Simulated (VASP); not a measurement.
# ZrTeSe in VASP: further runs

Aim: see how the results for ZrTeSe move with the level of theory and the settings. Levels: PBE, LDA, r2SCAN. Tasks: single point.

All numbers are computed with VASP 6.6.1; they aren't measurements. Logs are shortened: lines on timing, memory, paths and dates and some standing lists are left out, and cuts for length are marked.

### 1 The cell of the first run

The cell holds a slab with vacuum, 3 atoms: a = 3.922 Å, b = 3.922 Å, c = 31.086 Å, α = 90.00°, β = 90.00°, γ = 120.00°.

### 2 Single point, PBE

The input, INCAR:

```
SYSTEM = ZrTeSe
PREC = Accurate ; ENCUT = 520
EDIFF = 1E-6 ; ISMEAR = -1
SIGMA = 0.02 ; LREAL = .False.
LASPH = .True. ; NELM = 60
ALGO = Normal ; ISIF = 2
LWAVE = .False. ; LCHARG = .False.
LDIPOL = .True. ; IDIPOL = 3
DIPOL = 0.5 0.5 0.290 ; GGA = PE
NBANDS = 19
```

The input, KPOINTS:

```
regular mesh
0
Gamma
  12 12 1
  0 0 0
```

The input, POSCAR:

```
ZrTeSe
1.0
    3.9220401623      0.0000000000      0.0000000000
   -1.9610200811      3.3965864153      0.0000000000
    0.0000000000      0.0000000000     31.0863133048
Zr Se Te
1 1 1
Direct
    0.0000000000      0.0000000000      0.2937718233
    0.3333333333      0.6666666667      0.3404670548
    0.6666666667      0.3333333333      0.2343105616
```

Potentials or basis: VASP PAW PBE potentials, release 64 (Zr_sv, Se, Te).

Command:

```console
> cat potpaw_PBE.64/Zr_sv/POTCAR potpaw_PBE.64/Se/POTCAR potpaw_PBE.64/Te/POTCAR > POTCAR
> mpirun -np 1 vasp_std > vasp.out
```

OUTCAR:

```text
SYSTEM = ZrTeSe
   PREC = Accurate
   ENCUT = 520
   EDIFF = 1E-6
   ISMEAR = -1
   LREAL = .False.
   LASPH = .True.
   NELM = 60
   ISIF = 2
   GGA = PE

 ion  position               nearest neighbor table
   1  0.000  0.000  0.294-   2 2.69   2 2.69   2 2.69   3 2.92   3 2.92   3 2.92
   2  0.333  0.667  0.340-   1 2.69   1 2.69   1 2.69
   3  0.667  0.333  0.234-   1 2.92   1 2.92   1 2.92

  LATTYP: Found a hexagonal cell.
 ALAT       =     3.9220401623
 C/A-ratio  =     7.9260568527

  Lattice vectors:

 A1 = (   3.9220401623,   0.0000000000,   0.0000000000)
 A2 = (  -1.9610200811,   3.3965864153,   0.0000000000)
 A3 = (   0.0000000000,   0.0000000000,  31.0863133048)

Analysis of symmetry for initial positions (statically):
=====================================================================
 Subroutine PRICEL returns:
 Original cell was already a primitive cell.

 Routine SETGRP: Setting up the symmetry group for a
 hexagonal supercell.

 Subroutine GETGRP returns: Found  6 space group operations
 (whereof  6 operations were pure point group operations)
 out of a pool of 24 trial point group operations.

The static configuration has the point symmetry C_3v.

Analysis of symmetry for dynamics (positions and initial velocities):
=====================================================================
 Subroutine PRICEL returns:
 Original cell was already a primitive cell.

 Routine SETGRP: Setting up the symmetry group for a
 hexagonal supercell.

 Subroutine GETGRP returns: Found  6 space group operations
 (whereof  6 operations were pure point group operations)
 out of a pool of 24 trial point group operations.

The dynamic configuration has the point symmetry C_3v.

 Subroutine INISYM returns: Found  6 space group operations
 (whereof  6 operations are pure point group operations),
 and found     1 'primitive' translations

----------------------------------------------------------------------------------------

                                     Primitive cell

  volume of cell :     414.1178

  direct lattice vectors                    reciprocal lattice vectors
     3.922040162  0.000000000  0.000000000     0.254969342  0.147206618  0.000000000
    -1.961020081  3.396586415  0.000000000     0.000000000  0.294413237  0.000000000
     0.000000000  0.000000000 31.086313305     0.000000000  0.000000000  0.032168498

  length of vectors
[... 83 lines left out ...]
   NFREE  =      0    steps in history (QN), initial steepest desc. (CG)
   ISIF   =      2    stress and relaxation
   ISYM   =      2    0-nonsym 1-usesym 2-fastsym
   POTIM  = 0.5000    time-step for ionic-motion
   TEBEG  =    0.0;   TEEND  =   0.0 temperature during run
   PSTRESS=    0.0 pullay stress
   NELECT =      24.0000    total number of electrons
   NUPDOWN=      -1.0000    fix difference up-down
   EMIN   =  10.00;   EMAX   =-10.00  energy-range for DOS
   EFERMI =   0.00;   METHOD = LEGACY
   ISMEAR =    -1;   SIGMA  =   0.02  broadening in eV -4-tet -1-fermi 0-gaus
   EFERMI_NEDOS =   21; number of points for ismear=-14 and -15
   IALGO  =     38    algorithm
   IMIX   =      4    mixing-type and parameters
     AMIX     =   0.40;   BMIX     =  1.00
     AMIX_MAG =   1.60;   BMIX_MAG =  1.00
  volume/ion in A,a.u.               =     138.04       931.54
  Fermi-wavevector in a.u.,A,eV,Ry     =   0.633535  1.197208  5.460924  0.401367
  Thomas-Fermi vector in A             =   1.697224
   LORBIT       =      0    0 simple, 1 ext, 2 COOP (PROOUT), +10 PAW based schemes
   GGA     = PE    functional components
   LHFCALC =     F    Hartree Fock is set to
   AEXX    =    0.0000 exact exchange contribution
   IVDW    =     0    specifies the selected vdW correction
   LEPSILON=     F    determine dielectric tensor
   LRPA    =     F    only Hartree local field effects (RPA)
 non-spin polarized calculation
  energy-cutoff  :      520.00
  volume of cell :      414.12
 maximum number of plane-waves:     11221
 NGX is ok and might be reduce to    30
   NGX = 15   NGY = 15   NGZ =115

 dipolmoment           0.000000      0.000000      0.000020 electrons x Angstroem

 number of electron      23.9999999 magnetization

 dipolmoment           0.000000      0.000000     -0.000981 electrons x Angstroem

 Free energy of the ion-electron system (eV)
  ---------------------------------------------------
  ext. energy  EPLUGINS =         0.00000000
  ---------------------------------------------------
  free energy    TOTEN  =       -18.52124778 eV

  energy without entropy =      -18.51990754  energy(sigma->0) =      -18.52057766

 E-fermi :  -2.6949     XC(G=0):  -2.3093

 val. band max:       -3.0108271888   @ k =   0.0833  -0.0000   0.0000
 cond. band min:      -2.6836023257   @ k =   0.5000  -0.0000   0.0000
 fundamental gap:      0.3272248631
 Fermi energy:        -2.6949445082

 k-point     1 :       0.0000    0.0000    0.0000
  band No.  band energies     occupation
      1     -52.6306      2.00000
      2     -30.6486      2.00000
      3     -30.5932      2.00000
      4     -30.5932      2.00000
      5     -15.9224      2.00000
      6     -13.8898      2.00000
[... 395 lines left out ...]
      6     -12.9980      2.00000
[... 11 lines left out ...]
     18       3.0380      0.00000
     19       3.9931      0.00000

------------------------ aborting loop because EDIFF is reached ----------------------------------------

 vacuum level on the upper side and lower side of the slab       (xc-potential included)        -0.013         0.000

  FORCE on cell =-STRESS in cart. coord.  units (eV):
  Direction    XX          YY          ZZ          XY          YZ          ZX
  --------------------------------------------------------------------------------------
  -------------------------------------------------------------------------------------
  Total       -0.1224061     -0.1224061      0.5670094     -0.0000000      0.0000000      0.0000000
  in kB       -0.4735760     -0.4735760      2.1936984     -0.0000000      0.0000000      0.0000000
  external PRESSURE =       0.4155154 kB  Pullay stress =       0.0000000 kB

 VOLUME and BASIS-vectors are now :
 -----------------------------------------------------------------------------
  energy-cutoff  :      520.00
  volume of cell :      414.12
      direct lattice vectors                 reciprocal lattice vectors
     3.922040162  0.000000000  0.000000000     0.254969342  0.147206618  0.000000000
    -1.961020081  3.396586415  0.000000000     0.000000000  0.294413237  0.000000000
     0.000000000  0.000000000 31.086313305     0.000000000  0.000000000  0.032168498

 POSITION                                       TOTAL-FORCE (eV/Angst)
 -----------------------------------------------------------------------------------
      0.00000      0.00000      9.13228         0.000000      0.000000      0.093597
     -0.00000      2.26439     10.58387        -0.000000      0.000000      0.123256
      1.96102      1.13220      7.28385         0.000000      0.000000     -0.216853
 -----------------------------------------------------------------------------------
    total drift:                                0.000000     -0.000000     -0.000302

  FREE ENERGIE OF THE ION-ELECTRON SYSTEM (eV)
  ---------------------------------------------------
  free  energy   TOTEN  =       -18.5212477817 eV

  energy  without entropy=      -18.5199075426  energy(sigma->0) =      -18.52057766

 vacuum level on the upper side and lower side of the slab         2.148         2.161
```

stdout:

```text
POSCAR found type information on POSCAR ZrSeTe
 POSCAR found :  3 types and       3 ions
 scaLAPACK will be used
 LDA part: xc-table for (Slater+PW92), standard interpolation
 POSCAR, INCAR and KPOINTS ok, starting setup
 FFT: planning ... GRIDC
 FFT: planning ... GRID_SOFT
 FFT: planning ... GRID
 WAVECAR not read
 entering main loop
```

It took 2.7 min on 1 thread of Intel Xeon 6975P-C (Granite Rapids), shared host; peak memory 0.6 GiB.

Results:

- Free energy: -18.5212 eV
- Largest force: 0.217 eV/Å
- Band gap on the k mesh: zero (band 12 reaches -2.66 eV, above the bottom of band 13 at -2.68 eV)

Forces in eV/Å, atoms in the order of the input:
```
Zr   0.000  0.000  0.094
Se   0.000  0.000  0.123
Te   0.000  0.000 -0.217
```

Caveat: spin-orbit coupling is left out, which moves the levels of the heavy elements.

(Continued in part 2 of 2.)
